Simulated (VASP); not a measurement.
# NiS (P6_3/mmc) in VASP: single point with LDA+U

Aim: the single point of NiS with LDA+U.

Program: VASP 6.6.1. These are calculated values, not measurements. Logs are shortened: lines on timing, memory, paths and dates and some standing lists are left out, and cuts for length are marked.

### 1 The cell of the first run

It takes space group P6_3/mmc (No. 194, hexagonal). Conventional cell: a = 3.420 Å, b = 3.420 Å, c = 5.300 Å, α = 90.00°, β = 90.00°, γ = 120.00°. Ni (site symmetry -3m) has 6 S at 2.38 Å and 2 Ni at 2.65 Å within 3.1 Å. S (site symmetry -6m2) has 6 Ni at 2.38 Å within 3.1 Å.

### 2 Single point, LDA+U

Contents of INCAR:

```
ALGO = Normal
EDIFF = 1E-6
ENCUT = 520
ISIF = 2
ISMEAR = 0
LASPH = T
LCHARG = F
LDAU = T
LDAUJ = 0 0
LDAUL = 2 -1
LDAUPRINT = 1
LDAUTYPE = 2
LDAUU = 6.2 0
LMAXMIX = 4
LREAL = F
LWAVE = F
NBANDS = 24
NELM = 150
PREC = Accurate
SIGMA = 0.03
```

Contents of KPOINTS:

```
k-points
0
Gamma
  8 8 5
```

Contents of POSCAR:

```
NiS
1.0
    3.4200013500      0.0000000000      0.0000000000
   -1.7100006800      2.9618080500      0.0000000000
    0.0000000000      0.0000000000      5.3000000000
Ni S
2 2
Direct
    0.0000000000      0.0000000000      0.0000000000
    0.0000000000      0.0000000000      0.5000000000
    0.3333333300      0.6666666700      0.2500000000
    0.6666666700      0.3333333300      0.7500000000
```

Potentials or basis: VASP PAW LDA potentials, release 64 (Ni, S).

Launch:

```
cat potpaw_LDA.64/Ni/POTCAR potpaw_LDA.64/S/POTCAR > POTCAR
mpirun -np 1 vasp_std > vasp.out
```

OUTCAR:

```text
EDIFF = 1E-6
   ENCUT = 520
   ISIF = 2
   ISMEAR = 0
   LASPH = T
   LREAL = F
   NELM = 150
   PREC = Accurate

 ion  position               nearest neighbor table
   1  0.000  0.000  0.000-   3 2.38   4 2.38   4 2.38   3 2.38   4 2.38   3 2.38   2 2.65   2 2.65

   2  0.000  0.000  0.500-   3 2.38   4 2.38   4 2.38   3 2.38   4 2.38   3 2.38   1 2.65   1 2.65

   3  0.333  0.667  0.250-   1 2.38   2 2.38   1 2.38   2 2.38   1 2.38   2 2.38
   4  0.667  0.333  0.750-   1 2.38   2 2.38   1 2.38   2 2.38   1 2.38   2 2.38

  LATTYP: Found a hexagonal cell.
 ALAT       =     3.4200013500
 C/A-ratio  =     1.5497069906

  Lattice vectors:

 A1 = (   3.4200013500,   0.0000000000,   0.0000000000)
 A2 = (  -1.7100006800,   2.9618080500,   0.0000000000)
 A3 = (   0.0000000000,   0.0000000000,   5.3000000000)

Analysis of symmetry for initial positions (statically):
=====================================================================
 Subroutine PRICEL returns:
 Original cell was already a primitive cell.

 Routine SETGRP: Setting up the symmetry group for a
 hexagonal supercell.

 Subroutine GETGRP returns: Found 24 space group operations
 (whereof 12 operations were pure point group operations)
 out of a pool of 24 trial point group operations.

The static configuration has the point symmetry D_3d.
 The point group associated with its full space group is D_6h.

Analysis of symmetry for dynamics (positions and initial velocities):
=====================================================================
 Subroutine PRICEL returns:
 Original cell was already a primitive cell.

 Routine SETGRP: Setting up the symmetry group for a
 hexagonal supercell.

 Subroutine GETGRP returns: Found 24 space group operations
 (whereof 12 operations were pure point group operations)
 out of a pool of 24 trial point group operations.

The dynamic configuration has the point symmetry D_3d.
 The point group associated with its full space group is D_6h.

 Subroutine INISYM returns: Found 24 space group operations
 (whereof 12 operations are pure point group operations),
 and found     1 'primitive' translations

----------------------------------------------------------------------------------------

                                     Primitive cell

  volume of cell :      53.6858

  direct lattice vectors                    reciprocal lattice vectors
     3.420001350  0.000000000  0.000000000     0.292397545  0.168815802  0.000000000
    -1.710000680  2.961808050  0.000000000     0.000000000  0.337631603  0.000000000
     0.000000000  0.000000000  5.300000000     0.000000000  0.000000000  0.188679245

  length of vectors
     3.420001350  3.420001352  5.300000000     0.337631603  0.337631603  0.188679245

  position of ions in fractional coordinates (direct lattice)
     0.000000000  0.000000000  0.000000000
     0.000000000  0.000000000  0.500000000
     0.333333330  0.666666670  0.250000000
     0.666666670  0.333333330  0.750000000

  ion indices of the primitive-cell ions
   primitive index   ion index
                 1           1
                 2           2
                 3           3
                 4           4

----------------------------------------------------------------------------------------

 KPOINTS: k-points

Automatic generation of k-mesh.
 Grid dimensions read from file:
 generate k-points for:    8    8    5

 Generating k-lattice:

  Cartesian coordinates                     Fractional coordinates (reciprocal lattice)
     0.036549693  0.021101975  0.000000000     0.125000000  0.000000000  0.000000000
     0.000000000  0.042203950  0.000000000     0.000000000  0.125000000  0.000000000
     0.000000000  0.000000000  0.037735849     0.000000000  0.000000000  0.200000000

  Length of vectors
     0.042203950  0.042203950  0.037735849

[... 49 lines left out ...]
   LSORBIT =      F    spin-orbit coupling
   LASPH  =      T    aspherical Exc in radial PAW
   ENCUT  =  520.0 eV  38.22 Ry    6.18 a.u.   6.36  6.36  9.85*2*pi/ulx,y,z
   NELM   =    150;   NELMIN=  2; NELMDL= -5     # of ELM steps
   EDIFF  = 0.1E-05   stopping-criterion for ELM
   LREAL  =      F    real-space projection
   EDIFFG = 0.1E-04   stopping-criterion for IOM
   NSW    =      0    number of steps for IOM
   IBRION =     -1    ionic relax: 0-MD 1-quasi-New 2-CG
   NFREE  =      0    steps in history (QN), initial steepest desc. (CG)
   ISIF   =      2    stress and relaxation
   ISYM   =      2    0-nonsym 1-usesym 2-fastsym
   POTIM  = 0.5000    time-step for ionic-motion
   TEBEG  =    0.0;   TEEND  =   0.0 temperature during run
   PSTRESS=    0.0 pullay stress
   NELECT =      32.0000    total number of electrons
   NUPDOWN=      -1.0000    fix difference up-down
   EMIN   =  10.00;   EMAX   =-10.00  energy-range for DOS
   EFERMI =   0.00;   METHOD = LEGACY
   ISMEAR =     0;   SIGMA  =   0.03  broadening in eV -4-tet -1-fermi 0-gaus
   EFERMI_NEDOS =   21; number of points for ismear=-14 and -15
   IALGO  =     38    algorithm
   IMIX   =      4    mixing-type and parameters
     AMIX     =   0.40;   BMIX     =  1.00
     AMIX_MAG =   1.60;   BMIX_MAG =  1.00
  volume/ion in A,a.u.               =      13.42        90.57
  Fermi-wavevector in a.u.,A,eV,Ry     =   1.377754  2.603578 25.826676  1.898207
  Thomas-Fermi vector in A             =   2.502879
   LORBIT       =      0    0 simple, 1 ext, 2 COOP (PROOUT), +10 PAW based schemes
 LDA+U is selected, type is set to LDAUTYPE =  2
   angular momentum for each species LDAUL =     2   -1
   U (eV)           for each species LDAUU =   6.2  0.0
   J (eV)           for each species LDAUJ =   0.0  0.0
   GGA     = CA    functional components
   LHFCALC =     F    Hartree Fock is set to
   AEXX    =    0.0000 exact exchange contribution
   IVDW    =     0    specifies the selected vdW correction
   LEPSILON=     F    determine dielectric tensor
   LRPA    =     F    only Hartree local field effects (RPA)
 non-spin polarized calculation
 Gauss-broadening in eV      SIGMA  =   0.03
  energy-cutoff  :      520.00
  volume of cell :       53.69
 maximum number of plane-waves:      1461
 NGX is ok and might be reduce to    28
   NGX = 13   NGY = 13   NGZ = 19

atom =   1  type =  1  l = 2

 onsite density matrix

spin component  1

  0.8861  0.0000  0.0000  0.0819  0.0000
  0.0000  0.8282 -0.0000 -0.0000  0.0819
  0.0000 -0.0000  0.9477  0.0000 -0.0000
  0.0819 -0.0000  0.0000  0.8282 -0.0000
  0.0000  0.0819 -0.0000 -0.0000  0.8861

spin component  2

  0.8861  0.0000  0.0000  0.0819  0.0000
  0.0000  0.8282 -0.0000 -0.0000  0.0819
  0.0000 -0.0000  0.9477  0.0000 -0.0000
  0.0819 -0.0000  0.0000  0.8282 -0.0000
  0.0000  0.0819 -0.0000 -0.0000  0.8861

 occupancies and eigenvectors

  o =  0.7703  v = -0.4051  0.5818  0.0000  0.5729 -0.4114  0.0000  0.0000  0.0000  0.0000  0.0000      0.0000  0.0000  0.0000  0.0000  0.0000  0.0000  0.0000  0.0000  0.0000  0.0000
  o =  0.7703  v =  0.0000  0.0000  0.0000  0.0000  0.0000 -0.4051  0.5818  0.0000  0.5729 -0.4114      0.0000  0.0000  0.0000  0.0000  0.0000  0.0000  0.0000  0.0000  0.0000  0.0000
  o =  0.7703  v = -0.4114 -0.5729  0.0000  0.5818  0.4051  0.0000  0.0000  0.0000  0.0000  0.0000      0.0000  0.0000  0.0000  0.0000  0.0000  0.0000  0.0000  0.0000  0.0000  0.0000
  o =  0.7703  v =  0.0000  0.0000  0.0000  0.0000  0.0000 -0.4114 -0.5729  0.0000  0.5818  0.4051      0.0000  0.0000  0.0000  0.0000  0.0000  0.0000  0.0000  0.0000  0.0000  0.0000
  o =  0.9440  v =  0.0000  0.0000  0.0000  0.0000  0.0000  0.5729  0.4114 -0.0000  0.4051  0.5818      0.0000  0.0000  0.0000  0.0000  0.0000  0.0000  0.0000  0.0000  0.0000  0.0000
  o =  0.9440  v =  0.5729  0.4114 -0.0000  0.4051  0.5818  0.0000  0.0000  0.0000  0.0000  0.0000      0.0000  0.0000  0.0000  0.0000  0.0000  0.0000  0.0000  0.0000  0.0000  0.0000
  o =  0.9440  v =  0.0000  0.0000  0.0000  0.0000  0.0000 -0.5818  0.4051  0.0000 -0.4114  0.5729      0.0000  0.0000  0.0000  0.0000  0.0000  0.0000  0.0000  0.0000  0.0000  0.0000
  o =  0.9440  v = -0.5818  0.4051  0.0000 -0.4114  0.5729  0.0000  0.0000  0.0000  0.0000  0.0000      0.0000  0.0000  0.0000  0.0000  0.0000  0.0000  0.0000  0.0000  0.0000  0.0000
  o =  0.9477  v =  0.0000 -0.0000  1.0000  0.0000 -0.0000  0.0000  0.0000  0.0000  0.0000  0.0000      0.0000  0.0000  0.0000  0.0000  0.0000  0.0000  0.0000  0.0000  0.0000  0.0000
  o =  0.9477  v =  0.0000  0.0000  0.0000  0.0000  0.0000  0.0000 -0.0000  1.0000  0.0000 -0.0000      0.0000  0.0000  0.0000  0.0000  0.0000  0.0000  0.0000  0.0000  0.0000  0.0000

atom =   2  type =  1  l = 2

 onsite density matrix

spin component  1

  0.8861 -0.0000  0.0000 -0.0819 -0.0000
 -0.0000  0.8282  0.0000 -0.0000 -0.0819
  0.0000  0.0000  0.9477 -0.0000 -0.0000
 -0.0819 -0.0000 -0.0000  0.8282  0.0000
 -0.0000 -0.0819 -0.0000  0.0000  0.8861

spin component  2

  0.8861 -0.0000  0.0000 -0.0819 -0.0000
 -0.0000  0.8282  0.0000 -0.0000 -0.0819
  0.0000  0.0000  0.9477 -0.0000 -0.0000
 -0.0819 -0.0000 -0.0000  0.8282  0.0000
 -0.0000 -0.0819 -0.0000  0.0000  0.8861

 occupancies and eigenvectors

  o =  0.7703  v = -0.4051 -0.5818  0.0000 -0.5729 -0.4114  0.0000  0.0000  0.0000  0.0000  0.0000      0.0000  0.0000  0.0000  0.0000  0.0000  0.0000  0.0000  0.0000  0.0000  0.0000
  o =  0.7703  v =  0.0000  0.0000  0.0000  0.0000  0.0000 -0.4051 -0.5818  0.0000 -0.5729 -0.4114      0.0000  0.0000  0.0000  0.0000  0.0000  0.0000  0.0000  0.0000  0.0000  0.0000
  o =  0.7703  v = -0.4114  0.5729  0.0000 -0.5818  0.4051  0.0000  0.0000  0.0000  0.0000  0.0000      0.0000  0.0000  0.0000  0.0000  0.0000  0.0000  0.0000  0.0000  0.0000  0.0000
  o =  0.7703  v =  0.0000  0.0000  0.0000  0.0000  0.0000 -0.4114  0.5729  0.0000 -0.5818  0.4051      0.0000  0.0000  0.0000  0.0000  0.0000  0.0000  0.0000  0.0000  0.0000  0.0000
  o =  0.9440  v =  0.0000  0.0000  0.0000  0.0000  0.0000  0.5729 -0.4114 -0.0000 -0.4051  0.5818      0.0000  0.0000  0.0000  0.0000  0.0000  0.0000  0.0000  0.0000  0.0000  0.0000
  o =  0.9440  v =  0.5729 -0.4114 -0.0000 -0.4051  0.5818  0.0000  0.0000  0.0000  0.0000  0.0000      0.0000  0.0000  0.0000  0.0000  0.0000  0.0000  0.0000  0.0000  0.0000  0.0000
  o =  0.9440  v =  0.0000  0.0000  0.0000  0.0000  0.0000 -0.5818 -0.4051  0.0000  0.4114  0.5729      0.0000  0.0000  0.0000  0.0000  0.0000  0.0000  0.0000  0.0000  0.0000  0.0000
  o =  0.9440  v = -0.5818 -0.4051  0.0000  0.4114  0.5729  0.0000  0.0000  0.0000  0.0000  0.0000      0.0000  0.0000  0.0000  0.0000  0.0000  0.0000  0.0000  0.0000  0.0000  0.0000
  o =  0.9477  v =  0.0000  0.0000  1.0000 -0.0000 -0.0000  0.0000  0.0000  0.0000  0.0000  0.0000      0.0000  0.0000  0.0000  0.0000  0.0000  0.0000  0.0000  0.0000  0.0000  0.0000
  o =  0.9477  v =  0.0000  0.0000  0.0000  0.0000  0.0000  0.0000  0.0000  1.0000 -0.0000 -0.0000      0.0000  0.0000  0.0000  0.0000  0.0000  0.0000  0.0000  0.0000  0.0000  0.0000

 number of electron      31.9999979 magnetization

 Free energy of the ion-electron system (eV)
  ---------------------------------------------------
  ext. energy  EPLUGINS =         0.00000000
  ---------------------------------------------------
  free energy    TOTEN  =       -16.99762322 eV

  energy without entropy =      -16.99696299  energy(sigma->0) =      -16.99729311

 E-fermi :   7.9225     XC(G=0): -12.0535

 val. band max:        7.9066566161   @ k =   0.3750   0.2500   0.0000
 cond. band min:       7.9604625010   @ k =   0.2500   0.2500   0.2000
 fundamental gap:      0.0538058849
 Fermi energy:         7.9225128312

 k-point     1 :       0.0000    0.0000    0.0000
  band No.  band energies     occupation
      1      -7.3979      2.00000
      2      -5.1015      2.00000
      3       0.4418      2.00000
      4       3.0633      2.00000
      5       3.0633      2.00000
      6       3.6488      2.00000
[... 637 lines left out ...]
     23      17.1445      0.00000
     24      18.9220      0.00000

 [... further k-points ...]

------------------------ aborting loop because EDIFF is reached ----------------------------------------

  FORCE on cell =-STRESS in cart. coord.  units (eV):
  Direction    XX          YY          ZZ          XY          YZ          ZX
  --------------------------------------------------------------------------------------
  -------------------------------------------------------------------------------------
  Total       -5.6658341     -5.6658341     -6.5109504      0.0000000     -0.0000000      0.0000000
  in kB     -169.0890097   -169.0890097   -194.3103412      0.0000003     -0.0000000      0.0000000
  external PRESSURE =    -177.4961202 kB  Pullay stress =       0.0000000 kB

 VOLUME and BASIS-vectors are now :
 -----------------------------------------------------------------------------
  energy-cutoff  :      520.00
  volume of cell :       53.69
      direct lattice vectors                 reciprocal lattice vectors
     3.420001350  0.000000000  0.000000000     0.292397545  0.168815802  0.000000000
    -1.710000680  2.961808050  0.000000000     0.000000000  0.337631603  0.000000000
     0.000000000  0.000000000  5.300000000     0.000000000  0.000000000  0.188679245

 POSITION                                       TOTAL-FORCE (eV/Angst)
 -----------------------------------------------------------------------------------
      0.00000      0.00000      0.00000         0.000000     -0.000000      0.000000
      0.00000      0.00000      2.65000         0.000000     -0.000000      0.000000
     -0.00000      1.97454      1.32500         0.000000     -0.000000     -0.000000
      1.71000      0.98727      3.97500        -0.000000      0.000000      0.000000
 -----------------------------------------------------------------------------------
    total drift:                               -0.000000      0.000000      0.000000

  FREE ENERGIE OF THE ION-ELECTRON SYSTEM (eV)
  ---------------------------------------------------
  free  energy   TOTEN  =       -16.9976232193 eV

  energy  without entropy=      -16.9969629933  energy(sigma->0) =      -16.99729311
```

Run time: 23 s. Hardware: 1 thread of AMD EPYC 9R45 (Zen 5), shared host; peak memory 0.14 GiB.

Results:

| Quantity | Value |
| --- | --- |
| Free energy | -16.9976 eV |
| Pressure | -17.7 GPa |
| Band gap on the k mesh | zero (band 16 reaches 8.38 eV, above the bottom of band 17 at 7.64 eV) |

Levels at points of the mesh, in eV from the Fermi level:
```tsv
k point	band 13	band 14	band 15	band 16	band 17	band 18	band 19	band 20
(0.00, 0.00, 0.00)	-1.43	-1.13	-1.13	-0.52	1.57	1.57	4.16	4.92
(0.50, 0.00, 0.00)	-2.62	-2.28	-1.98	-0.85	0.50	1.72	4.91	5.14
```

Eigenvalues of the final occupation matrices:
| site | spin | trace | eigenvalues |
| --- | --- | --- | --- |
| site 1 d | 1 | 4.38 | 0.77 0.77 0.94 0.94 0.95 |
| site 1 d | 2 | 4.38 | 0.77 0.77 0.94 0.94 0.95 |
| site 2 d | 1 | 4.38 | 0.77 0.77 0.94 0.94 0.95 |
| site 2 d | 2 | 4.38 | 0.77 0.77 0.94 0.94 0.95 |

Caveat: the run has no spin polarisation; U without spin polarisation on a metal has little footing. Spin polarisation is off, so any magnetic state and its effect on volume and gap are missing.
